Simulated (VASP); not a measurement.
The system is ZnSnP2.

```xyz
8
Lattice="-2.8511 2.8511 5.7169 2.8511 -2.8511 5.7169 2.8511 2.8511 -5.7169" Properties=species:S:1:pos:R:3 pbc="T T T"
Zn    0.0000    2.8511    2.8584
Zn    0.0000    0.0000    0.0000
Sn    2.8511    0.0000    2.8584
Sn    0.0000    0.0000    5.7169
P     1.2989    1.4256    1.4292
P    -1.4256    1.5522    4.2876
P     4.2767    1.2989   -1.4292
P     1.5522    1.4256    7.1461
```

```yaml
Program: VASP 6.6.1
Task: relaxation of cell and atoms
Functional: LDA
Potentials_or_basis: VASP PAW LDA potentials, release 64 (Zn, Sn_d, P)
Cutoff: 500 eV
k_mesh: 6 × 6 × 6
Occupations: fermi-dirac, width 0.02 eV
Spin: no spin polarisation
```

At the start: pressure -4.5 GPa; volume 23.24 Å³/atom.

Q: How do energy, volume and symmetry change on relaxing?

A: Over 7 steps the energy falls by 22.6 meV/atom and the volume is 21.73 Å³/atom (-6.5 %); space group I-42d (No. 122, to 0.1 Å) before and after.

The path:
| step | energy change (eV) | largest force (eV/Å) | pressure (GPa) | volume (Å³) |
| --- | --- | --- | --- | --- |
| 1 | 0.0000 | 0.0433 | -4.46 | 185.89 |
| 2 | -0.1357 | 0.2479 | 2.53 | 169.02 |
| 3 | -0.1745 | 0.1773 | 0.01 | 174.10 |
| 4 | -0.1788 | 0.0917 | 0.00 | 173.96 |
| 5 | -0.1804 | 0.0011 | 0.00 | 173.81 |
| 6 | -0.1804 | 0.0006 | 0.00 | 173.82 |
| 7 | -0.1804 | 0.0001 | -0.01 | 173.83 |

Final structure:
```
Zn Sn P
1.0
    -2.78750    2.78750    5.59277
     2.78750   -2.78750    5.59277
     2.78750    2.78750   -5.59277
Zn Sn P
2 2 4
Cartesian
  0.0000 2.7875 2.7964
  0.0000 0.0000 0.0000
  2.7875 0.0000 2.7964
  0.0000 0.0000 5.5928
  1.2517 1.3937 1.3982
  -1.3938 1.5358 4.1946
  4.1812 1.2517 -1.3982
  1.5358 1.3938 6.9910
```

Run time: the LDA cell relaxation behind this (8 atoms in its input) took 31 min of wall time on one MPI rank of AMD EPYC 9755. Launch command: `mpirun -np 1 vasp_std > vasp.out`. The host was shared with other jobs.
